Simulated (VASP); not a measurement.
# CoW3 (Fm-3m) in VASP: further runs

The runs below take CoW3 through single point, relaxation of cell and atoms, with PBEsol.

All numbers are computed with VASP 6.6.1; they aren't measurements. Logs are shortened: lines on timing, memory, paths and dates and some standing lists are left out, and cuts for length are marked.

### Step 1. The cell of the first run

The structure is cubic, space group Fm-3m (No. 225). The conventional cell has a = 6.144 Å, b = 6.144 Å, c = 6.144 Å, α = 90.00°, β = 90.00°, γ = 90.00°. Within 3.5 Å of W (site symmetry -43m) lie 10 W at 2.66 to 3.07 Å and 4 Co at 2.66 Å. Within 3.5 Å of W (site symmetry m-3m) lie 8 W at 2.66 Å and 6 Co at 3.07 Å. Within 3.5 Å of Co (site symmetry m-3m) lie 14 W at 2.66 to 3.07 Å.

### Step 2. Single point, PBEsol, collinear spin

INCAR reads:

```
PREC = Accurate
ENCUT = 520
EDIFF = 1E-7
ISMEAR = 0
SIGMA = 0.1
LREAL = F
LASPH = T
NELM = 150
ALGO = Normal
ISIF = 2
LWAVE = F
LCHARG = F
ISPIN = 2
MAGMOM = 0.39 0.39 0.08 1.73
LORBIT = 11
NUPDOWN = 2.62
LMAXMIX = 4
GGA = PS
NBANDS = 38
```

KPOINTS reads:

```
regular mesh
0
Gamma
  12 12 12
```

POSCAR reads:

```
CoW3
1.0
    0.0000000000      3.0720842694      3.0720842694
    3.0720842694      0.0000000000      3.0720842694
    3.0720842694      3.0720842694      0.0000000000
W Co
3 1
Direct
    0.2500000000      0.2500000000      0.2500000000
    0.7500000000      0.7500000000      0.7500000000
    0.5000000000      0.5000000000      0.5000000000
    0.0000000000      0.0000000000      0.0000000000
```

Potentials or basis: VASP PAW PBE potentials, release 64 (W_sv, Co).

Run with:

```
$ cat potpaw_PBE.64/W_sv/POTCAR potpaw_PBE.64/Co/POTCAR > POTCAR
$ mpirun -np 1 vasp_std > vasp.out
```

OUTCAR:

```text
PREC = Accurate
   ENCUT = 520
   EDIFF = 1E-7
   ISMEAR = 0
   LREAL = F
   LASPH = T
   NELM = 150
   ISIF = 2
   ISPIN = 2
   LORBIT = 11
   NUPDOWN = 2.62
   GGA = PS

 ion  position               nearest neighbor table
   1  0.250  0.250  0.250-   4 2.66   4 2.66   4 2.66   3 2.66   4 2.66   3 2.66   3 2.66   3 2.66
                             2 3.07   2 3.07   2 3.07   2 3.07   2 3.07   2 3.07
   2  0.750  0.750  0.750-   3 2.66   3 2.66   3 2.66   3 2.66   4 2.66   4 2.66   4 2.66   4 2.66
                             1 3.07   1 3.07   1 3.07   1 3.07   1 3.07   1 3.07
   3  0.500  0.500  0.500-   1 2.66   1 2.66   1 2.66   1 2.66   2 2.66   2 2.66   2 2.66   2 2.66
                             4 3.07   4 3.07   4 3.07   4 3.07   4 3.07   4 3.07
   4  0.000  0.000  0.000-   2 2.66   2 2.66   2 2.66   1 2.66   2 2.66   1 2.66   1 2.66   1 2.66
                             3 3.07   3 3.07   3 3.07   3 3.07   3 3.07   3 3.07

  LATTYP: Found a face centered cubic cell.
 ALAT       =     6.1441685388

  Lattice vectors:

 A1 = (   0.0000000000,   3.0720842694,   3.0720842694)
 A2 = (   3.0720842694,   0.0000000000,   3.0720842694)
 A3 = (   3.0720842694,   3.0720842694,   0.0000000000)

Analysis of symmetry for initial positions (statically):
=====================================================================
 Subroutine PRICEL returns:
 Original cell was already a primitive cell.

 Routine SETGRP: Setting up the symmetry group for a
 face centered cubic supercell.

 Subroutine GETGRP returns: Found 48 space group operations
 (whereof 48 operations were pure point group operations)
 out of a pool of 48 trial point group operations.

The static configuration has the point symmetry O_h .

Analysis of symmetry for dynamics (positions and initial velocities):
=====================================================================
 Subroutine PRICEL returns:
 Original cell was already a primitive cell.

 Routine SETGRP: Setting up the symmetry group for a
 face centered cubic supercell.

 Subroutine GETGRP returns: Found 48 space group operations
 (whereof 48 operations were pure point group operations)
 out of a pool of 48 trial point group operations.

The dynamic configuration has the point symmetry O_h .

Analysis of structural, dynamic, and magnetic symmetry:
=====================================================================
 Subroutine PRICEL returns:
 Original cell was already a primitive cell.

 Routine SETGRP: Setting up the symmetry group for a
 face centered cubic supercell.

 Subroutine GETGRP returns: Found 48 space group operations
 (whereof 48 operations were pure point group operations)
 out of a pool of 48 trial point group operations.

The overall configuration has the point symmetry O_h .

 Subroutine INISYM returns: Found 48 space group operations
 (whereof 48 operations are pure point group operations),
 and found     1 'primitive' translations

----------------------------------------------------------------------------------------

                                     Primitive cell

  volume of cell :      57.9868

  direct lattice vectors                    reciprocal lattice vectors
     0.000000000  3.072084269  3.072084269    -0.162755952  0.162755952  0.162755952
     3.072084269  0.000000000  3.072084269     0.162755952 -0.162755952  0.162755952
     3.072084269  3.072084269  0.000000000     0.162755952  0.162755952 -0.162755952

  length of vectors
     4.344583239  4.344583239  4.344583239     0.281901578  0.281901578  0.281901578

  position of ions in fractional coordinates (direct lattice)
     0.250000000  0.250000000  0.250000000
     0.750000000  0.750000000  0.750000000
     0.500000000  0.500000000  0.500000000
     0.000000000  0.000000000  0.000000000

  ion indices of the primitive-cell ions
   primitive index   ion index
                 1           1
                 2           2
                 3           3
                 4           4

----------------------------------------------------------------------------------------

 KPOINTS: regular mesh

Automatic generation of k-mesh.
 Grid dimensions read from file:
 generate k-points for:   12   12   12

 Generating k-lattice:

  Cartesian coordinates                     Fractional coordinates (reciprocal lattice)
    -0.013562996  0.013562996  0.013562996     0.083333333  0.000000000  0.000000000
     0.013562996 -0.013562996  0.013562996     0.000000000  0.083333333  0.000000000
     0.013562996  0.013562996 -0.013562996     0.000000000  0.000000000  0.083333333

  Length of vectors
     0.023491798  0.023491798  0.023491798

  Shift w.r.t. Gamma in fractional coordinates (k-lattice)
     0.000000000  0.000000000  0.000000000

 Subroutine IBZKPT returns following result:
 ===========================================

 Found     72 irreducible k-points:

 Following reciprocal coordinates:
            Coordinates               Weight
  0.000000  0.000000  0.000000      1.000000
  0.083333  0.000000  0.000000      8.000000
  0.166667  0.000000  0.000000      8.000000
  0.250000  0.000000  0.000000      8.000000
  0.333333  0.000000  0.000000      8.000000
  0.416667  0.000000  0.000000      8.000000
[... 16 lines left out ...]
  0.500000  0.166667  0.000000     24.000000
 -0.416667  0.166667  0.000000     24.000000
 [... further k-points ...]
   k-points           NKPTS =     72   k-points in BZ     NKDIM =     72   number of bands    NBANDS=     38
   number of dos      NEDOS =    301   number of ions     NIONS =      4
   total plane-waves  NPLWV =  32768
   dimension x,y,z NGX =    32 NGY =   32 NGZ =   32
   dimension x,y,z NGXF=    64 NGYF=   64 NGZF=   64
   ions per type =               3   1
   NGX,Y,Z   is equivalent  to a cutoff of  12.24, 12.24, 12.24 a.u.
   NGXF,Y,Z  is equivalent  to a cutoff of  24.49, 24.49, 24.49 a.u.
 SYSTEM =  unknown system
   PREC   = accura    normal or accurate (medium, high low for compatibility)
   ISTART =      0    job   : 0-new  1-cont  2-samecut
   ICHARG =      2    charge: 1-file 2-atom 10-const
   ISPIN  =      2    spin polarized calculation?
   LNONCOLLINEAR =      F non collinear calculations
   LSORBIT =      F    spin-orbit coupling
   LASPH  =      T    aspherical Exc in radial PAW
   ENCUT  =  520.0 eV  38.22 Ry    6.18 a.u.   8.08  8.08  8.08*2*pi/ulx,y,z
   NELM   =    150;   NELMIN=  2; NELMDL= -5     # of ELM steps
   EDIFF  = 0.1E-06   stopping-criterion for ELM
   LREAL  =      F    real-space projection
   EDIFFG = 0.1E-05   stopping-criterion for IOM
   NSW    =      0    number of steps for IOM
   IBRION =     -1    ionic relax: 0-MD 1-quasi-New 2-CG
   NFREE  =      0    steps in history (QN), initial steepest desc. (CG)
   ISIF   =      2    stress and relaxation
   ISYM   =      2    0-nonsym 1-usesym 2-fastsym
   POTIM  = 0.5000    time-step for ionic-motion
   TEBEG  =    0.0;   TEEND  =   0.0 temperature during run
   PSTRESS=    0.0 pullay stress
   NELECT =      51.0000    total number of electrons
   NUPDOWN=       2.6200    fix difference up-down
   EMIN   =  10.00;   EMAX   =-10.00  energy-range for DOS
   EFERMI =   0.00;   METHOD = LEGACY
   ISMEAR =     0;   SIGMA  =   0.10  broadening in eV -4-tet -1-fermi 0-gaus
   EFERMI_NEDOS =   21; number of points for ismear=-14 and -15
   IALGO  =     38    algorithm
   IMIX   =      4    mixing-type and parameters
     AMIX     =   0.40;   BMIX     =  1.00
     AMIX_MAG =   1.60;   BMIX_MAG =  1.00
  volume/ion in A,a.u.               =      14.50        97.83
  Fermi-wavevector in a.u.,A,eV,Ry     =   1.568514  2.964062 33.473550  2.460237
  Thomas-Fermi vector in A             =   2.670534
   LORBIT       =     11    0 simple, 1 ext, 2 COOP (PROOUT), +10 PAW based schemes
   GGA     = PS    functional components
   LHFCALC =     F    Hartree Fock is set to
   AEXX    =    0.0000 exact exchange contribution
   IVDW    =     0    specifies the selected vdW correction
   LEPSILON=     F    determine dielectric tensor
   LRPA    =     F    only Hartree local field effects (RPA)
 spin polarized calculation
 Gauss-broadening in eV      SIGMA  =   0.10
  energy-cutoff  :      520.00
  volume of cell :       57.99
 maximum number of plane-waves:      1588
   NGX = 17   NGY = 17   NGZ = 17

 number of electron      50.9999996 magnetization       2.6199993

 Free energy of the ion-electron system (eV)
  ---------------------------------------------------
  ext. energy  EPLUGINS =         0.00000000
  ---------------------------------------------------
  free energy    TOTEN  =       -48.04723199 eV

  energy without entropy =      -48.02714723  energy(sigma->0) =      -48.03718961

 E-fermi :  10.9282     XC(G=0): -13.7555

 val. band max:       11.2911317203   @ k =  -0.4167   0.2500   0.0833
 cond. band min:      10.9344885814   @ k =   0.3333   0.3333   0.0000
 fundamental gap:     -0.3566431389
 Fermi energy:        11.3009836582

 spin component 1

 k-point     1 :       0.0000    0.0000    0.0000
  band No.  band energies     occupation
      1     -62.9468      1.00000
      2     -62.8760      1.00000
      3     -62.4347      1.00000
      4     -27.3498      1.00000
      5     -27.3498      1.00000
      6     -27.3498      1.00000
[... 949 lines left out ...]
     36      18.7765      0.00000
     37      20.2335      0.00000

 [... further k-points ...]

 spin component 2

 k-point     1 :       0.0000    0.0000    0.0000
  band No.  band energies     occupation
      1     -62.7734      1.00000
      2     -62.6909      1.00000
      3     -62.3921      1.00000
      4     -27.1871      1.00000
      5     -27.1871      1.00000
      6     -27.1871      1.00000
[... 949 lines left out ...]
     36      19.0553      0.00000
     37      20.5845      0.00000

 [... further k-points ...]

 [bands above 37 left out]

------------------------ aborting loop because EDIFF is reached ----------------------------------------

  FORCE on cell =-STRESS in cart. coord.  units (eV):
  Direction    XX          YY          ZZ          XY          YZ          ZX
  --------------------------------------------------------------------------------------
  -------------------------------------------------------------------------------------
  Total        0.9417348      0.9417348      0.9417348      0.0000000      0.0000000      0.0000000
  in kB       26.0201529     26.0201529     26.0201529      0.0000000      0.0000000      0.0000000
  external PRESSURE =      26.0201529 kB  Pullay stress =       0.0000000 kB

 VOLUME and BASIS-vectors are now :
 -----------------------------------------------------------------------------
  energy-cutoff  :      520.00
  volume of cell :       57.99
      direct lattice vectors                 reciprocal lattice vectors
     0.000000000  3.072084269  3.072084269    -0.162755952  0.162755952  0.162755952
     3.072084269  0.000000000  3.072084269     0.162755952 -0.162755952  0.162755952
     3.072084269  3.072084269  0.000000000     0.162755952  0.162755952 -0.162755952

 POSITION                                       TOTAL-FORCE (eV/Angst)
 -----------------------------------------------------------------------------------
      1.53604      1.53604      1.53604         0.000000      0.000000      0.000000
      4.60813      4.60813      4.60813        -0.000000     -0.000000      0.000000
      3.07208      3.07208      3.07208        -0.000000     -0.000000     -0.000000
      0.00000      0.00000      0.00000        -0.000000     -0.000000     -0.000000
 -----------------------------------------------------------------------------------
    total drift:                               -0.000000     -0.000000      0.000000

  FREE ENERGIE OF THE ION-ELECTRON SYSTEM (eV)
  ---------------------------------------------------
  free  energy   TOTEN  =       -48.0472319925 eV

  energy  without entropy=      -48.0271472284  energy(sigma->0) =      -48.03718961

 total charge

# of ion       s       p       d       tot
------------------------------------------
    1        2.404   6.334   3.354  12.092
    2        2.404   6.334   3.354  12.092
    3        2.453   6.329   3.531  12.314
    4        0.465   0.566   7.237   8.269
--------------------------------------------------
tot          7.726  19.564  17.477  44.767

 magnetization (x)

# of ion       s       p       d       tot
------------------------------------------
    1        0.004   0.013   0.391   0.409
    2        0.004   0.013   0.391   0.409
    3        0.017   0.039   0.037   0.093
    4        0.004   0.015   1.515   1.534
--------------------------------------------------
tot          0.030   0.081   2.335   2.446
```

Wall time 4.4 min (1 thread of Intel Xeon (Emerald Rapids), shared host); peak memory 0.36 GiB.

Results:

```
Free energy                                           : -48.0472 eV
Pressure                                              : 2.6 GPa
Net moment                                            : 2.62 μB per cell
Site moments                                          : W +0.41, +0.09 (each value once); Co +1.53 μB
Valence electrons inside the program's atomic spheres : W 12.09, 12.31 (each value once); Co 8.27
```

Caveat: the PAW data sets were made with another functional, which shifts forces and pressure a little; spin-orbit coupling is left out, which moves the levels of the heavy elements; the total moment is fixed, so each spin has its own Fermi level and the state may be an excited one.

(Continued in part 2 of 2.)
